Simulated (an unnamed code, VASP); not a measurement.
## Two plane-wave programs on I

```xyz
4
Lattice="3.6275 -2.3975 0.0000 3.6275 2.3975 0.0000 0.0000 0.0000 9.7800" Properties=species:S:1:pos:R:3 pbc="T T T"
I     3.6275   -1.6595    1.1893
I     3.6275   -0.7380    6.0793
I     3.6275    1.6595    8.5907
I     3.6275    0.7380    3.7007
```

Alike in both runs: task electric field gradients; functional r2SCAN; k mesh 8 × 8 × 4; occupations fermi-dirac, width 0.05 eV; no spin polarisation.

```csv
,VASP,unnamed code
version,VASP 6.6.1,unnamed code
potentials or method,"VASP PAW PBE potentials, release 64 (I)","plane-wave PAW, scalar-relativistic"
plane-wave cutoff (eV),520,500
valence electrons in the cell,28,68
```

The unnamed code gave:

- pressure (GPa): -0.3
- traceless stress, the component that is largest in VASP (GPa): 1.04
- rms of the force components (eV/Å): 0.130
- size of Vzz on the site where it differs most (V/Å²): 1199.4

Problem. Which values does VASP return?

Solution. Pressure (GPa): -0.3; traceless stress, the component that is largest in VASP (GPa): 1.07; rms of the force components (eV/Å): 0.131; size of Vzz on the site where it differs most (V/Å²): 1169.4.

VASP's potentials were made for PBE, not for r2SCAN. Atom by atom the forces differ by 0.002 eV/Å (rms over components). With one functional, cell and mesh, what is left measures potentials, basis and numerics. VASP's potentials hold 28 valence electrons a cell and the unnamed code's 68, so a difference there can come from the potentials and not from the codes.

Neither program's run includes spin-orbit coupling.

Time and hardware:

|  | VASP | unnamed code |
| --- | --- | --- |
| wall time | not given | 59 s |
| run on | 1 core | 1 thread |
| processor | Intel Xeon Platinum 8259CL (Skylake/Cascade Lake) | Arm Neoverse V2 |
| launch command | `mpirun -np 1 vasp_std > vasp.out` | `dft run input.yaml --threads 1 --pin off --max-ram 3072MiB --backend cpu --events-out ev --progress --plain --runs-dir out` |

Each time is that of a single run on a host shared with other jobs, which can slow it. A run may also have computed things that aren't shown. The unnamed code was a development build. These times show the scale of the cost.
